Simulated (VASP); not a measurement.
# ThBr3: single point with PBEsol

Crystal: ThBr3.

```
Th Br
1.0
     5.91745    0.00000    0.00000
     0.00000    5.91745    0.00000
     0.00000    0.00000    5.91745
Th Br
1 3
Direct
  0.00000 0.00000 0.00000
  0.50000 0.00000 0.00000
  0.00000 0.00000 0.50000
  0.00000 0.50000 0.00000
```

```json
{
  "Program": "VASP 6.6.1",
  "Task": "single point",
  "Functional": "PBEsol",
  "Potentials or basis": "VASP PAW PBE potentials, release 64 (Th, Br)",
  "Cutoff": "520 eV",
  "k mesh": "4 × 4 × 4",
  "Occupations": "gaussian, width 0.05 eV",
  "Spin": "no spin polarisation",
  "Dipole correction": "no",
  "Further INCAR settings": "ALGO = Normal; EDIFF = 1e-07; NBANDS = 24"
}
```

```yaml
Pressure: -2.9 GPa
Band_gap_on_the_k_mesh: zero (an odd number of electrons rules out a gap without spin polarisation)
```

Levels at points of the mesh, in eV from the Fermi level:
| k point | band 14 | band 15 | band 16 | band 17 | band 18 | band 19 |
| --- | --- | --- | --- | --- | --- | --- |
| (0.00, 0.00, 0.00) | -4.40 | -4.40 | -4.40 | -0.38 | -0.38 | -0.38 |
| (0.50, 0.00, 0.00) | -4.46 | -4.44 | -4.44 | -0.35 | 0.34 | 0.34 |
| (0.50, 0.50, 0.00) | -4.58 | -4.58 | -3.86 | 0.22 | 0.22 | 0.26 |
| (0.50, 0.50, 0.50) | -3.86 | -3.86 | -3.86 | 0.21 | 0.21 | 0.21 |

Wall time 88 s on 1 thread of AMD EPYC 7R13 Processor (Zen 3), on a shared host, peak memory 0.32 GiB.

Caveat: the PAW data sets were made with another functional, which shifts forces and pressure a little; spin-orbit coupling is left out, which moves the levels of the heavy elements; an odd number of electrons without spin polarisation forces a metal; a magnetic or distorted state may lie lower.
